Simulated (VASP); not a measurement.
Crystal: AlRu.

```
Al Ru
1.0
     2.98250    0.00000    0.00000
     0.00000    2.98250    0.00000
     0.00000    0.00000    2.98250
Al Ru
1 1
Direct
  0.00000 0.00000 0.00000
  0.50000 0.50000 0.50000
```

| Property | Result |
| --- | --- |
| Program | VASP 6.6.1 |
| Task | relaxation of cell and atoms |
| Functional | PBE |
| Potentials or basis | VASP PAW PBE potentials, release 64 (Al, Ru_pv) |
| Cutoff | 500 eV |
| k mesh | 14 × 14 × 14 |
| Occupations | gaussian, width 0.1 eV |
| Spin | no spin polarisation |

At the start: pressure 4.6 GPa; volume 13.27 Å³/atom.

**Question.** How do energy, volume and symmetry change on relaxing?

**Answer.** Over 15 steps the energy falls by 4.0 meV/atom and the volume is 13.55 Å³/atom (+2.2 %); space group Pm-3m (No. 221, to 0.1 Å) before and after.

Step by step:
```tsv
step	energy change (eV)	largest force (eV/Å)	pressure (GPa)	volume (Å³)
1	0.0000	0.0000	4.59	26.53
2	0.0103	0.0000	-6.25	28.02
3	-0.0081	0.0000	-0.03	27.11
4	-0.0081	0.0000	0.07	27.10
5	-0.0081	0.0000	0.06	27.10
6	-0.0081	0.0000	0.05	27.10
7	-0.0081	0.0000	0.05	27.10
8	-0.0081	0.0000	0.05	27.10
9	-0.0081	0.0000	0.05	27.10
10	-0.0081	0.0000	0.05	27.10
11	-0.0081	0.0000	0.05	27.10
12	-0.0081	0.0000	0.05	27.10
13	-0.0081	0.0000	0.04	27.10
14	-0.0081	0.0000	0.03	27.10
15	-0.0081	0.0000	0.00	27.11
```

Final structure:
```yaml
crystal:
  lattice:
    - [3.00393, 0.00000, 0.00000]
    - [0.00000, 3.00393, 0.00000]
    - [0.00000, 0.00000, 3.00393]
  atoms:
    - { symbol: Al, position: [0.00000, 0.00000, 0.00000] }
    - { symbol: Ru, position: [0.50000, 0.50000, 0.50000] }
```

Time and hardware: the PBE cell relaxation behind this (2 atoms in its input) took 3.4 min of wall time on one MPI rank of Intel Xeon (Emerald Rapids). Launch command: `mpirun -np 1 vasp_std > vasp.out`. The host was shared, so the time is rough.
